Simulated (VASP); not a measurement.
# W: relaxation of cell and atoms with B3LYP

The system is W.

```
CELL_PARAMETERS angstrom
-1.58234 1.58234 1.58234
1.58234 -1.58234 1.58234
1.58234 1.58234 -1.58234
ATOMIC_POSITIONS crystal
W 0.00000 0.00000 0.00000
```

- Program: VASP 6.6.1
- Task: relaxation of cell and atoms
- Functional: B3LYP
- Potentials or basis: VASP PAW PBE potentials, release 64 (W_sv)
- Cutoff: 600 eV
- k mesh: 6 × 6 × 6
- Occupations: fermi-dirac, width 0.05 eV
- Spin: no spin polarisation
- Dipole correction: no
- Grid for exact exchange (PRECFOCK): Normal
- Further INCAR settings: ALGO = Normal; EDIFF = 1e-07; IBRION = 2; EDIFFG = -0.01; NSW = 60; ISIF = 3
- Share of exact exchange: 0.2

- Relaxed volume: 16.22 Å³/atom
- Relaxed cell: a = 2.762 Å, b = 2.762 Å, c = 2.762 Å, α = 109.47°, β = 109.47°, γ = 109.47°
- Space group after relaxing (to 0.1 Å): Im-3m (No. 229)
- Energy gained by relaxing: 8.5 meV/atom
- Ionic steps: 4
- Pressure after relaxing: 0.0 GPa
- Band gap on the k mesh: zero (bands 7 and 8 overlap by 7.64 eV)

The path:
```
step  energy change (eV)  largest force (eV/Å)  pressure (GPa)  volume (Å³)
   1              0.0000                0.0000            7.51        15.85
   2              0.0908                0.0000          -21.21        17.61
   3             -0.0085                0.0000           -0.27        16.23
   4             -0.0085                0.0000           -0.01        16.22
```

Final structure:
```
CELL_PARAMETERS angstrom
-1.59461 1.59461 1.59461
1.59461 -1.59461 1.59461
1.59461 1.59461 -1.59461
ATOMIC_POSITIONS crystal
W 0.00000 0.00000 0.00000
```

Levels at points of the mesh, in eV from the Fermi level:
```tsv
k point	band 4	band 5	band 6	band 7	band 8	band 9	band 10	band 11
(0.00, 0.00, 0.00)	-40.24	-10.83	-2.03	-2.03	-2.03	2.91	2.91	15.51
(0.50, 0.00, 0.00)	-40.23	-7.27	-4.50	0.67	2.73	3.71	6.57	11.70
(0.50, 0.50, 0.50)	-41.17	-6.67	-6.67	5.61	5.61	5.61	8.95	8.95
```

Run time: 95 min on 1 thread of Intel(R) Xeon(R) Platinum 8259CL CPU @ 2.50GHz (Skylake/Cascade Lake), with other jobs on the host, peak memory 0.17 GiB.

Caveat: the k points lie up to 0.46 Å⁻¹ apart in the final cell, too coarse for converged energies and pressures of a metal; the PAW data sets were made with another functional, which shifts forces and pressure a little; spin-orbit coupling is left out, which moves the levels of the heavy elements. Zero-point motion and thermal expansion aren't in these numbers.
